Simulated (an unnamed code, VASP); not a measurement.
**TlO7 in VASP and in the unnamed code**

Contents of INCAR:

```
SYSTEM = TlO7
PREC     = Accurate       ! precision mode
ENCUT    = 1340           ! plane-wave cutoff, eV
EDIFF    = 1E-6           ! SCF threshold, eV
ISMEAR   = 0              ! smearing method
SIGMA    = 0.1            ! smearing width, eV
LREAL    = .False.        ! projectors in reciprocal space
LASPH    = .True.         ! aspherical terms in the spheres
NELM     = 120            ! most SCF steps
ALGO     = Normal         ! electronic algorithm
ISIF     = 2              ! what is computed and relaxed
LWAVE    = .False.        ! write WAVECAR
LCHARG   = .False.        ! write CHGCAR
GGA      = PE             ! functional
NBANDS   = 38             ! bands
GGA_COMPAT= .False.
```

The input KPOINTS:

```
regular mesh
0
Gamma
  4 4 4
  0 0 0
```

Contents of POSCAR:

```
TlO7
1.0
    4.5479178400      0.0000000000      0.0000000000
    0.0000000000      4.5479178400      0.0000000000
    0.0000000000      0.0000000000      4.5479178400
Tl O
1 7
Direct
    0.5000000000      0.5000000000      0.5000000000
    0.1199885500      0.5000000000      0.5000000000
    0.8800114500      0.5000000000      0.5000000000
    0.5000000000      0.1199885500      0.5000000000
    0.5000000000      0.8800114500      0.5000000000
    0.5000000000      0.5000000000      0.1199885500
    0.5000000000      0.5000000000      0.8800114500
    0.0000000000      0.0000000000      0.0000000000
```

Input for the unnamed code:

```yaml
crystal:
  lattice:
    - [4.54791784, 0.0, 0.0]
    - [0.0, 4.54791784, 0.0]
    - [0.0, 0.0, 4.54791784]
  atoms:
    - { symbol: Tl, position: [0.5, 0.5, 0.5] }
    - { symbol: O, position: [0.11998855, 0.5, 0.5] }
    - { symbol: O, position: [0.88001145, 0.5, 0.5] }
    - { symbol: O, position: [0.5, 0.11998855, 0.5] }
    - { symbol: O, position: [0.5, 0.88001145, 0.5] }
    - { symbol: O, position: [0.5, 0.5, 0.11998855] }
    - { symbol: O, position: [0.5, 0.5, 0.88001145] }
    - { symbol: O, position: [0.0, 0.0, 0.0] }
basis:
  ecutwfc: 420
kpoints:
  mp_grid: { grid: [4, 4, 4] }
hamiltonian:
  xc: pbe
scf:
  occupations: { method: gaussian, width: 0.1 }
  lower_state_search: "off"
output:
  forces: true
  stress: true
  eigenvalues: true
```

Alike in both runs: task single point; functional PBE; k mesh 4 × 4 × 4; occupations gaussian, width 0.1 eV; no spin polarisation.

|  | VASP | unnamed code |
| --- | --- | --- |
| version | VASP 6.6.1 | unnamed code |
| potentials or method | VASP PAW PBE potentials, release 64 (Tl_d, O_h) | scalar-relativistic, plane waves, PAW |
| plane-wave cutoff (eV) | 1340 | 420 |
| valence electrons in the cell | 55 | 55 |

|  | VASP | unnamed code | unnamed code less VASP |
| --- | --- | --- | --- |
| gap on the k mesh at the Fermi level (eV) | none | none | - |
| rms of the force components (eV/Å) | 1.802 | 1.399 | -0.4032 |

Atom by atom the forces differ by 0.403 eV/Å (rms over components). A gap of «none» marks a metal or a gap that the smearing closes.

Spin-orbit coupling is off throughout.

Time and hardware:

- unnamed code: 2.1 s of wall time on 1 thread of an Arm Neoverse V2, started by `dft run input.yaml --threads 1 --pin off --max-ram 2048MiB --backend cpu --events-out ev --progress --plain --runs-dir out`.

Each time is that of a single run on a shared host, so it is rough. A time includes anything else that the run computed. The unnamed code was a development build.
